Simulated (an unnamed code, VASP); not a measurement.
SiMo3: VASP beside the unnamed code

```
CELL_PARAMETERS angstrom
4.15890 0.00000 0.00000
0.00000 4.15890 0.00000
0.00000 0.00000 4.15890
ATOMIC_POSITIONS crystal
Si 0.50000 0.50000 0.50000
Mo 0.50000 0.00000 0.00000
Mo 0.00000 0.50000 0.00000
Mo 0.00000 0.00000 0.50000
```

Alike in both runs: task relaxation of cell and atoms; functional PBE; k mesh 5 × 5 × 5; occupations gaussian, width 0.2 eV; no spin polarisation.

```csv
,VASP,unnamed code
version,VASP 6.6.1,unnamed code
potentials or method,"VASP PAW PBE potentials, release 64 (Si, Mo_sv), cutoff 500 eV","scalar-relativistic, plane waves, PAW"
valence electrons in the cell,46,46
```

|  | VASP | unnamed code | unnamed code less VASP |
| --- | --- | --- | --- |
| gap on the k mesh at the Fermi level, each at its own relaxed structure (eV) | none | none | - |
| relaxed volume (Å³/atom) | 15.02 | 15.02 | -0.009 |
| relaxed cell length with the largest relative difference (Å) | 3.917 | 3.916 | -0.0007 |

A gap of «none» marks a metal or a gap that the smearing closes.

Noted on VASP's run: the volume moved by over 15 %.

Cost of the runs:

|  | VASP | unnamed code |
| --- | --- | --- |
| wall time | not given | 10 s |
| run on | 1 core | 1 thread |
| processor | Intel Xeon 8259CL | Intel Xeon at 2.7 GHz |
| launch command | `mpirun -np 1 vasp_std > vasp.out` | `dft run input.yaml --threads 1 --pin off --max-ram 2560MiB --backend cpu --events-out ev --progress --plain --runs-dir out` |

Each time is that of a single run on a shared host, so it is rough. The unnamed code's time covers its whole relaxation, of 5 steps. The unnamed code was a development build.
